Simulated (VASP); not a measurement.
# Ba (I4/mmm) in VASP: single point with r2SCAN

Aim: the single point of Ba with r2SCAN.

Program: VASP 6.6.1. These are calculated values, not measurements. Logs are shortened: lines on timing, memory, paths and dates and some standing lists are left out, and cuts for length are marked.

### 1 The cell of the first run

It takes space group I4/mmm (No. 139, tetragonal). The conventional cell has a = 4.890 Å, b = 4.890 Å, c = 4.574 Å, α = 90.00°, β = 90.00°, γ = 90.00°. Within 5.4 Å of Ba (site symmetry 4/mmm) lie 14 Ba at 4.15 to 4.89 Å.

### 2 Single point, r2SCAN

POSCAR

```
Ba
1.0
   -2.4449561435      2.4449561435      2.2869093234
    2.4449561435     -2.4449561435      2.2869093234
    2.4449561435      2.4449561435     -2.2869093234
Ba
1
Direct
    0.0000000000      0.0000000000      0.0000000000
```

INCAR.step1

```
SYSTEM = Ba
  ALGO = Normal
  EDIFF = 1E-4
  ENCUT = 520
  GGA = PE
  ISMEAR = 0
  LASPH = .TRUE.
  LCHARG = .FALSE.
  LREAL = .FALSE.
  LWAVE = .TRUE.
  NBANDS = 11
  NELM = 80
  PREC = Accurate
  SIGMA = 0.1
```

INCAR.step2

```
SYSTEM = Ba
  ALGO = Normal
  EDIFF = 1E-7
  ENCUT = 520
  ISIF = 2
  ISMEAR = 0
  ISTART = 1
  LASPH = .TRUE.
  LCHARG = .FALSE.
  LMIXTAU = .TRUE.
  LREAL = .FALSE.
  LWAVE = .FALSE.
  METAGGA = R2SCAN
  NBANDS = 11
  NELM = 80
  PREC = Accurate
  SIGMA = 0.1
```

KPOINTS

```
k-points
0
G
  6 6 6
  0 0 0
```

Potentials or basis: VASP PAW PBE potentials, release 64 (Ba_sv).

Started as:

```sh
> cat potpaw_PBE.64/Ba_sv/POTCAR > POTCAR
> cp INCAR.step1 INCAR
> mpirun -np 1 vasp_std > vasp.out
> cp INCAR.step2 INCAR
> mpirun -np 1 vasp_std > vasp.out
```

OUTCAR:

```text
SYSTEM = Ba
   EDIFF = 1E-7
   ENCUT = 520
   ISIF = 2
   ISMEAR = 0
   ISTART = 1
   LASPH = .TRUE.
   LREAL = .FALSE.
   METAGGA = R2SCAN
   NELM = 80
   PREC = Accurate

 ion  position               nearest neighbor table
   1  0.000  0.000  0.000-

  LATTYP: Found a body centered tetragonal cell.
 ALAT       =     4.8899122870
 C/A-ratio  =     0.9353580143

  Lattice vectors:

 A1 = (  -2.4449561435,   2.4449561435,   2.2869093234)
 A2 = (   2.4449561435,  -2.4449561435,   2.2869093234)
 A3 = (   2.4449561435,   2.4449561435,  -2.2869093234)

Analysis of symmetry for initial positions (statically):
=====================================================================
 Subroutine PRICEL returns:
 Original cell was already a primitive cell.

 Routine SETGRP: Setting up the symmetry group for a
 body centered tetragonal supercell.

 Subroutine GETGRP returns: Found 16 space group operations
 (whereof 16 operations were pure point group operations)
 out of a pool of 16 trial point group operations.

The static configuration has the point symmetry D_4h.

Analysis of symmetry for dynamics (positions and initial velocities):
=====================================================================
 Subroutine PRICEL returns:
 Original cell was already a primitive cell.

 Routine SETGRP: Setting up the symmetry group for a
 body centered tetragonal supercell.

 Subroutine GETGRP returns: Found 16 space group operations
 (whereof 16 operations were pure point group operations)
 out of a pool of 16 trial point group operations.

The dynamic configuration has the point symmetry D_4h.

 Subroutine INISYM returns: Found 16 space group operations
 (whereof 16 operations are pure point group operations),
 and found     1 'primitive' translations

----------------------------------------------------------------------------------------

                                     Primitive cell

  volume of cell :      54.6828

  direct lattice vectors                    reciprocal lattice vectors
    -2.444956143  2.444956143  2.286909323     0.000000000  0.204502646  0.218635691
     2.444956143 -2.444956143  2.286909323     0.204502646  0.000000000  0.218635691
     2.444956143  2.444956143 -2.286909323     0.204502646  0.204502646  0.000000000

  length of vectors
     4.145548859  4.145548859  4.145548859     0.299370836  0.299370836  0.289210415

  position of ions in fractional coordinates (direct lattice)
     0.000000000  0.000000000  0.000000000

  ion indices of the primitive-cell ions
   primitive index   ion index
                 1           1

----------------------------------------------------------------------------------------

 KPOINTS: k-points

Automatic generation of k-mesh.
 Grid dimensions read from file:
 generate k-points for:    6    6    6

 Generating k-lattice:

  Cartesian coordinates                     Fractional coordinates (reciprocal lattice)
     0.000000000  0.034083774  0.036439282     0.166666667  0.000000000  0.000000000
     0.034083774  0.000000000  0.036439282     0.000000000  0.166666667  0.000000000
     0.034083774  0.034083774  0.000000000     0.000000000  0.000000000  0.166666667

  Length of vectors
     0.049895139  0.049895139  0.048201736

  Shift w.r.t. Gamma in fractional coordinates (k-lattice)
     0.000000000  0.000000000  0.000000000

 Subroutine IBZKPT returns following result:
 ===========================================

 Found     30 irreducible k-points:

 Following reciprocal coordinates:
            Coordinates               Weight
  0.000000  0.000000  0.000000      1.000000
  0.166667 -0.000000  0.000000      8.000000
  0.333333 -0.000000  0.000000      8.000000
  0.500000 -0.000000  0.000000      4.000000
  0.166667  0.166667  0.000000      8.000000
  0.333333  0.166667  0.000000     16.000000
[... 16 lines left out ...]
 -0.333333 -0.333333  0.166667      8.000000
 -0.166667 -0.333333  0.166667      8.000000
 [... further k-points ...]
   k-points           NKPTS =     30   k-points in BZ     NKDIM =     30   number of bands    NBANDS=     11
   number of dos      NEDOS =    301   number of ions     NIONS =      1
   total plane-waves  NPLWV =  32768
   dimension x,y,z NGX =    32 NGY =   32 NGZ =   32
   dimension x,y,z NGXF=    64 NGYF=   64 NGZF=   64
   ions per type =               1
   NGX,Y,Z   is equivalent  to a cutoff of  12.83, 12.83, 12.83 a.u.
   NGXF,Y,Z  is equivalent  to a cutoff of  25.67, 25.67, 25.67 a.u.
 SYSTEM =  Ba
   PREC   = accura    normal or accurate (medium, high low for compatibility)
   ISTART =      1    job   : 0-new  1-cont  2-samecut
   ICHARG =      0    charge: 1-file 2-atom 10-const
   ISPIN  =      1    spin polarized calculation?
   LNONCOLLINEAR =      F non collinear calculations
   LSORBIT =      F    spin-orbit coupling
   LASPH  =      T    aspherical Exc in radial PAW
   ENCUT  =  520.0 eV  38.22 Ry    6.18 a.u.   7.71  7.71  7.71*2*pi/ulx,y,z
   NELM   =     80;   NELMIN=  2; NELMDL=  0     # of ELM steps
   EDIFF  = 0.1E-06   stopping-criterion for ELM
   LREAL  =      F    real-space projection
   EDIFFG = 0.1E-05   stopping-criterion for IOM
   NSW    =      0    number of steps for IOM
   IBRION =     -1    ionic relax: 0-MD 1-quasi-New 2-CG
   NFREE  =      0    steps in history (QN), initial steepest desc. (CG)
   ISIF   =      2    stress and relaxation
   ISYM   =      2    0-nonsym 1-usesym 2-fastsym
   POTIM  = 0.5000    time-step for ionic-motion
   TEBEG  =    0.0;   TEEND  =   0.0 temperature during run
   PSTRESS=    0.0 pullay stress
   NELECT =      10.0000    total number of electrons
   NUPDOWN=      -1.0000    fix difference up-down
   EMIN   =  10.00;   EMAX   =-10.00  energy-range for DOS
   EFERMI =   0.00;   METHOD = LEGACY
   ISMEAR =     0;   SIGMA  =   0.10  broadening in eV -4-tet -1-fermi 0-gaus
   EFERMI_NEDOS =   21; number of points for ismear=-14 and -15
   IALGO  =     38    algorithm
   IMIX   =      4    mixing-type and parameters
     AMIX     =   0.40;   BMIX     =  1.00
     AMIX_MAG =   1.60;   BMIX_MAG =  1.00
  volume/ion in A,a.u.               =      54.68       369.02
  Fermi-wavevector in a.u.,A,eV,Ry     =   0.929233  1.755995 11.748268  0.863473
  Thomas-Fermi vector in A             =   2.055494
   LORBIT       =      0    0 simple, 1 ext, 2 COOP (PROOUT), +10 PAW based schemes
   METAGGA = R2SCAN    functional components
   LHFCALC =     F    Hartree Fock is set to
   AEXX    =    0.0000 exact exchange contribution
   IVDW    =     0    specifies the selected vdW correction
   LEPSILON=     F    determine dielectric tensor
   LRPA    =     F    only Hartree local field effects (RPA)
 non-spin polarized calculation
 Gauss-broadening in eV      SIGMA  =   0.10
  energy-cutoff  :      520.00
  volume of cell :       54.68
 maximum number of plane-waves:      1493
   NGX = 15   NGY = 15   NGZ = 15

 number of electron      10.0000000 magnetization

 Free energy of the ion-electron system (eV)
  ---------------------------------------------------
  ext. energy  EPLUGINS =         0.00000000
  ---------------------------------------------------
  free energy    TOTEN  =       -26.36501139 eV

  energy without entropy =      -26.35660811  energy(sigma->0) =      -26.36080975

 E-fermi :   2.2815     XC(G=0):  -8.3296

 val. band max:        2.2809757877   @ k =  -0.3333  -0.3333   0.1667
 cond. band min:       2.3379466859   @ k =  -0.3333  -0.3333   0.1667
 fundamental gap:      0.0569708982
 Fermi energy:         2.2814959714

 k-point     1 :       0.0000    0.0000    0.0000
  band No.  band energies     occupation
      1     -27.4679      2.00000
      2     -11.8975      2.00000
      3     -11.8937      2.00000
      4     -11.8937      2.00000
      5      -0.6689      2.00000
      6       4.2314      0.00000
      7       4.7126      0.00000
      8       4.7126      0.00000
      9       5.6408      0.00000
     10       6.4089      0.00000
     11       9.7864      0.00000

 k-point     2 :       0.1667   -0.0000    0.0000
  band No.  band energies     occupation
      1     -27.4460      2.00000
      2     -12.0961      2.00000
      3     -11.9533      2.00000
      4     -11.9038      2.00000
      5      -0.0439      2.00000
      6       3.9362      0.00000
      7       4.1673      0.00000
      8       5.1214      0.00000
      9       5.6996      0.00000
     10       6.0292      0.00000
     11      10.6490      0.00000

 k-point     3 :       0.3333   -0.0000    0.0000
  band No.  band energies     occupation
      1     -27.4017      2.00000
      2     -12.4646      2.00000
      3     -12.0688      2.00000
      4     -11.9208      2.00000
      5       1.0679      2.00000
      6       3.2231      0.00000
      7       3.5197      0.00000
      8       6.1551      0.00000
      9       6.4306      0.00000
     10       6.8539      0.00000
     11       9.7745      0.00000

 k-point     4 :       0.5000   -0.0000    0.0000
  band No.  band energies     occupation
      1     -27.3793      2.00000
      2     -12.6357      2.00000
      3     -12.1249      2.00000
      4     -11.9293      2.00000
      5       1.2520      2.00000
      6       2.9352      0.00000
      7       4.0844      0.00000
      8       6.2293      0.00000
      9       7.1492      0.00000
     10       8.5659      0.00000
     11       8.5708      0.00000
[... 239 lines left out ...]
 k-point    22 :      -0.1667    0.5000    0.1667
  band No.  band energies     occupation
      1     -27.3655      2.00000
      2     -12.5696      2.00000
      3     -12.1985      2.00000
      4     -12.0461      2.00000
      5       1.7040      2.00000
      6       3.1224      0.00000
      7       3.5794      0.00000
      8       4.8662      0.00000
      9       7.6990      0.00000
     10       8.4146      0.00000
     11      10.0846      0.00000

 k-point    23 :      -0.3333   -0.3333    0.1667
  band No.  band energies     occupation
      1     -27.3578      2.00000
      2     -12.4849      2.00000
      3     -12.3141      2.00000
      4     -12.0873      2.00000
      5       2.2810      1.00587
      6       2.3379      0.42468
      7       3.6333      0.00000
      8       5.3714      0.00000
      9       6.8562      0.00000
     10       8.7020      0.00000
     11       9.7375      0.00000

 k-point    24 :      -0.1667   -0.3333    0.1667
  band No.  band energies     occupation
      1     -27.3832      2.00000
      2     -12.4508      2.00000
      3     -12.1347      2.00000
      4     -12.0553      2.00000
      5       1.6200      2.00000
      6       2.9890      0.00000
      7       3.7629      0.00000
      8       4.8241      0.00000
      9       6.5190      0.00000
     10       7.4358      0.00000
     11      10.0955      0.00000

 [... further k-points ...]

------------------------ aborting loop because EDIFF is reached ----------------------------------------

  FORCE on cell =-STRESS in cart. coord.  units (eV):
  Direction    XX          YY          ZZ          XY          YZ          ZX
  --------------------------------------------------------------------------------------
  -------------------------------------------------------------------------------------
  Total        0.6677368      0.6677368      0.8192935      0.0000000     -0.0000000      0.0000000
  in kB       19.5643217     19.5643217     24.0048511      0.0000000     -0.0000000      0.0000000
  external PRESSURE =      21.0444982 kB  Pullay stress =       0.0000000 kB

 VOLUME and BASIS-vectors are now :
 -----------------------------------------------------------------------------
  energy-cutoff  :      520.00
  volume of cell :       54.68
      direct lattice vectors                 reciprocal lattice vectors
    -2.444956143  2.444956143  2.286909323     0.000000000  0.204502646  0.218635691
     2.444956143 -2.444956143  2.286909323     0.204502646  0.000000000  0.218635691
     2.444956143  2.444956143 -2.286909323     0.204502646  0.204502646  0.000000000

 POSITION                                       TOTAL-FORCE (eV/Angst)
 -----------------------------------------------------------------------------------
      0.00000      0.00000      0.00000        -0.000000      0.000000      0.000000
 -----------------------------------------------------------------------------------
    total drift:                               -0.000000      0.000000      0.000000

  FREE ENERGIE OF THE ION-ELECTRON SYSTEM (eV)
  ---------------------------------------------------
  free  energy   TOTEN  =       -26.3650113856 eV

  energy  without entropy=      -26.3566081125  energy(sigma->0) =      -26.36080975
```

Wall time 59 s (1 thread of Intel Xeon Platinum 8488C (Sapphire Rapids), shared host); peak memory 0.18 GiB.

What came out:

| Property | Result |
| --- | --- |
| Free energy | -26.3650 eV |
| Pressure | 2.1 GPa |
| Band gap on the k mesh | zero (bands 5 and 6 overlap by 1.14 eV) |

Caveat: the PAW data sets were made with another functional, which shifts forces and pressure a little; spin-orbit coupling is left out, which moves the levels of the heavy elements.
